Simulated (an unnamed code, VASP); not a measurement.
## LiNbO3 in VASP and in the unnamed code

The input INCAR:

```
SYSTEM = LiNbO3
  PREC = Accurate
  ENCUT = 520
  EDIFF = 1E-6
  ISMEAR = 0
  SIGMA = 0.05
  LREAL = .False.
  LASPH = .True.
  NELM = 80
  ALGO = Normal
  ISIF = 2
  LWAVE = .False.
  LCHARG = .True.
  GGA = PE
  LELF = .True.
  LVHAR = .True.
  NBANDS = 45
```

File KPOINTS:

```
Automatic mesh
0
Gamma
  6 6 6
  0 0 0
```

The input POSCAR:

```
LiNbO3
1.0
    2.6766761418      1.5453796910      4.7423563430
   -2.6766761418      1.5453796910      4.7423563430
    0.0000000000     -3.0907593820      4.7423563431
Li Nb O
2 2 6
Direct
    0.2815913687      0.2815913687      0.2815913687
    0.7815913687      0.7815913687      0.7815913687
    0.0004900497      0.0004900497      0.0004900497
    0.5004900497      0.5004900497      0.5004900497
    0.1104619503      0.3580262714      0.7211003599
    0.7211003599      0.1104619503      0.3580262714
    0.3580262714      0.7211003599      0.1104619503
    0.2211003599      0.8580262714      0.6104619503
    0.8580262714      0.6104619503      0.2211003599
    0.6104619503      0.2211003599      0.8580262714
```

Input for the unnamed code:

```yaml
crystal:
  lattice:
    - [2.6766761418, 1.545379691, 4.742356343]
    - [-2.6766761418, 1.545379691, 4.742356343]
    - [0.0, -3.090759382, 4.7423563431]
  atoms:
    - { symbol: Li, position: [0.2815913687, 0.2815913687, 0.2815913687] }
    - { symbol: Li, position: [0.7815913687, 0.7815913687, 0.7815913687] }
    - { symbol: Nb, position: [0.0004900497, 0.0004900497, 0.0004900497] }
    - { symbol: Nb, position: [0.5004900497, 0.5004900497, 0.5004900497] }
    - { symbol: O, position: [0.1104619503, 0.3580262714, 0.7211003599] }
    - { symbol: O, position: [0.7211003599, 0.1104619503, 0.3580262714] }
    - { symbol: O, position: [0.3580262714, 0.7211003599, 0.1104619503] }
    - { symbol: O, position: [0.2211003599, 0.8580262714, 0.6104619503] }
    - { symbol: O, position: [0.8580262714, 0.6104619503, 0.2211003599] }
    - { symbol: O, position: [0.6104619503, 0.2211003599, 0.8580262714] }
basis:
  ecutwfc: 520.0
kpoints:
  mp_grid: { grid: [6, 6, 6] }
hamiltonian:
  xc: pbe
  pseudopotentials: { kind: paw, paw: { folder: soft_1 } }
scf:
  occupations: { method: gaussian, width: 0.05 }
output:
  forces: true
  stress: true
  eigenvalues: true
```

Alike in both runs: task single point; functional PBE; k mesh 6 × 6 × 6; occupations gaussian, width 0.05 eV; no spin polarisation.

|  | VASP | unnamed code |
| --- | --- | --- |
| version | VASP 6.6.1 | unnamed code |
| potentials or method | VASP PAW PBE potentials, release 64 (Li_sv, Nb_sv, O) | scalar-relativistic, plane waves, PAW |
| plane-wave cutoff (eV) | 520 | 520 |
| valence electrons in the cell | 68 | 68 |

VASP gave:

- gap on the k mesh at the Fermi level (eV): 3.19
- least direct gap on the mesh (eV): 3.23
- rms of the force components (eV/Å): 0.463

Estimate the unnamed code's values.

gap on the k mesh at the Fermi level (eV): 3.21; least direct gap on the mesh (eV): 3.24; rms of the force components (eV/Å): 0.465.

Atom by atom the forces differ by 0.007 eV/Å (rms over components).

Noted on VASP's run: the cutoff is under 1.25 times that of the potentials, so the pressure is a little rough.

Time and hardware:

|  | VASP | unnamed code |
| --- | --- | --- |
| wall time | not given | 5.6 s |
| run on | 1 core | 4 threads |
| processor | AMD EPYC 9R45 (Zen 5) | Arm Neoverse V1 |
| launch command | `mpirun -np 1 vasp_std > vasp.out` | `dft run input.yaml --threads 4 --pin off --max-ram 8192MiB --backend cpu --events-out ev --progress --plain --runs-dir out` |

Each time is that of a single run on a shared host, so it is rough. A time includes anything else that the run computed. The unnamed code was a development build.
